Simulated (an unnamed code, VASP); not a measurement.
**Two plane-wave programs on SnTe**

The input POSCAR:

```
SnTe
1.0
    0.0000000000      3.1205689832      3.1205689832
    3.1205689832      0.0000000000      3.1205689832
    3.1205689832      3.1205689832      0.0000000000
Sn Te
1 1
Direct
    0.0000000000      0.0000000000      0.0000000000
    0.5000000000      0.5000000000      0.5000000000
```

The input INCAR.step1:

```
  ALGO = Normal
  EDIFF = 1E-5
  ENCUT = 550
  GGA = PE
  GGA_COMPAT = False
  ISMEAR = 0
  LASPH = True
  LCHARG = False
  LREAL = False
  LWAVE = True
  NBANDS = 17
  NELM = 120
  PREC = Accurate
  SIGMA = 0.01
```

Contents of INCAR.step2:

```
  ALGO = Normal
  EDIFF = 1E-6
  ENCUT = 550
  GGA_COMPAT = False
  ISIF = 2
  ISMEAR = 0
  ISTART = 1
  LASPH = True
  LCHARG = False
  LMIXTAU = True
  LREAL = False
  LWAVE = False
  METAGGA = R2SCAN
  NBANDS = 17
  NELM = 120
  PREC = Accurate
  SIGMA = 0.01
```

File KPOINTS:

```
k-points
0
Gamma
  10 10 10
```

Input for the unnamed code:

```yaml
crystal:
  lattice:
    - [0.0, 3.1205689832, 3.1205689832]
    - [3.1205689832, 0.0, 3.1205689832]
    - [3.1205689832, 3.1205689832, 0.0]
  atoms:
    - { symbol: Sn, position: [0.0, 0.0, 0.0] }
    - { symbol: Te, position: [0.5, 0.5, 0.5] }
basis:
  ecutwfc: 500
kpoints:
  mp_grid: { grid: [10, 10, 10] }
hamiltonian:
  xc: r2scan
scf:
  occupations: { method: gaussian, width: 0.01 }
output:
  forces: true
  stress: true
  eigenvalues: true
  write_density: true
  write_potential: true
  elf: true
  volumetric_format: npy
```

Alike in both runs: task single point; functional r2SCAN; k mesh 10 × 10 × 10; occupations gaussian, width 0.01 eV; no spin polarisation.

|  | VASP | unnamed code |
| --- | --- | --- |
| version | VASP 6.6.1 | unnamed code |
| potentials or method | VASP PAW PBE potentials, release 64 (Sn_d, Te) | scalar-relativistic, plane waves, PAW |
| plane-wave cutoff (eV) | 550 | 500 |
| valence electrons in the cell | 20 | 30 |

```tsv
	VASP	unnamed code	unnamed code less VASP
gap on the k mesh at the Fermi level (eV)	0.06	0.06	-0.002
least direct gap on the mesh (eV)	0.06	0.06	-0.002
pressure (GPa)	3.1	3.1	-0.02
```

VASP's potentials were made for PBE, not for r2SCAN. The functional is the same, so the differences come from potentials, cutoffs and numerics. VASP's potentials hold 20 valence electrons a cell and the unnamed code's 30, so a difference there can come from the potentials and not from the codes.

Neither program's run includes spin-orbit coupling.

Run times:

- unnamed code: 6.5 s of wall time on 2 threads of an Arm Neoverse V1, started by `dft run input.yaml --threads 2 --pin off --max-ram 5120MiB --backend cpu --events-out ev --progress --plain --runs-dir out`.

Each time is that of a single run on a host shared with other jobs, which can slow it. A time includes anything else that the run computed. The unnamed code was a development build.
